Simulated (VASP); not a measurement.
Crystal: BePd3O4.

```
Be Pd O
1.0
     3.26592    0.00000    0.00000
     0.00000    3.26592    0.00000
     0.00000    0.00000    8.10725
Be Pd O
1 3 4
Direct
  0.00000 0.00000 0.50000
  0.50000 0.50000 0.29233
  0.50000 0.50000 0.70767
  0.00000 0.00000 0.00000
  0.00000 0.50000 0.15912
  0.50000 0.00000 0.15912
  0.00000 0.50000 0.84088
  0.50000 0.00000 0.84088
```

- Program: VASP 6.6.1
- Task: relaxation of cell and atoms
- Functional: PBE
- Potentials or basis: VASP PAW PBE potentials, release 64 (Be, Pd, O)
- Cutoff: 600 eV
- k mesh: 6 × 6 × 2
- Occupations: gaussian, width 0.1 eV
- Spin: no spin polarisation

At the start: pressure 36.3 GPa; volume 10.81 Å³/atom.

Q: How do energy, volume and symmetry change on relaxing?

A: Over 14 steps the energy falls by 363.4 meV/atom and the volume is 11.48 Å³/atom (+6.2 %); space group P4/mmm (No. 123, to 0.1 Å) before and after.

Step by step:
| step | energy change (eV) | largest force (eV/Å) | pressure (GPa) | volume (Å³) |
| --- | --- | --- | --- | --- |
| 1 | 0.0000 | 5.5739 | 36.32 | 86.47 |
| 2 | -0.1123 | 0.7912 | -23.35 | 120.76 |
| 3 | -2.0811 | 1.1537 | -6.28 | 101.02 |
| 4 | -2.0856 | 1.2665 | -5.29 | 100.42 |
| 5 | -2.0859 | 1.3220 | -4.78 | 100.13 |
| 6 | -2.5124 | 1.3450 | -3.25 | 96.90 |
| 7 | -2.7466 | 0.7100 | 1.35 | 92.54 |
| 8 | -2.7501 | 0.7655 | 0.58 | 93.09 |
| 9 | -2.8533 | 0.4093 | -0.81 | 92.76 |
| 10 | -2.8563 | 0.3668 | -0.99 | 92.70 |
| 11 | -2.9057 | 0.0377 | 0.66 | 91.50 |
| 12 | -2.9059 | 0.0142 | 0.80 | 91.41 |
| 13 | -2.9059 | 0.0226 | -0.79 | 92.21 |
| 14 | -2.9071 | 0.0052 | -0.02 | 91.80 |

Final structure:
```
CELL_PARAMETERS angstrom
3.44332 0.00000 0.00000
0.00000 3.44332 0.00000
0.00000 0.00000 7.74304
ATOMIC_POSITIONS crystal
Be 0.00000 0.00000 0.50000
Pd 0.50000 0.50000 0.33531
Pd 0.50000 0.50000 0.66469
Pd 0.00000 0.00000 0.00000
O 0.00000 0.50000 0.16288
O 0.50000 0.00000 0.16288
O 0.00000 0.50000 0.83712
O 0.50000 0.00000 0.83712
```

Caveat: the k points lie up to 0.41 Å⁻¹ apart in the final cell, too coarse for converged energies and pressures of a metal.

Timing: the PBE cell relaxation behind this (8 atoms in its input) took 9 min of wall time on one MPI rank of Intel Xeon Platinum 8559C (Emerald Rapids). Command: `mpirun -np 1 vasp_std > vasp.out`. The host was shared with other jobs.
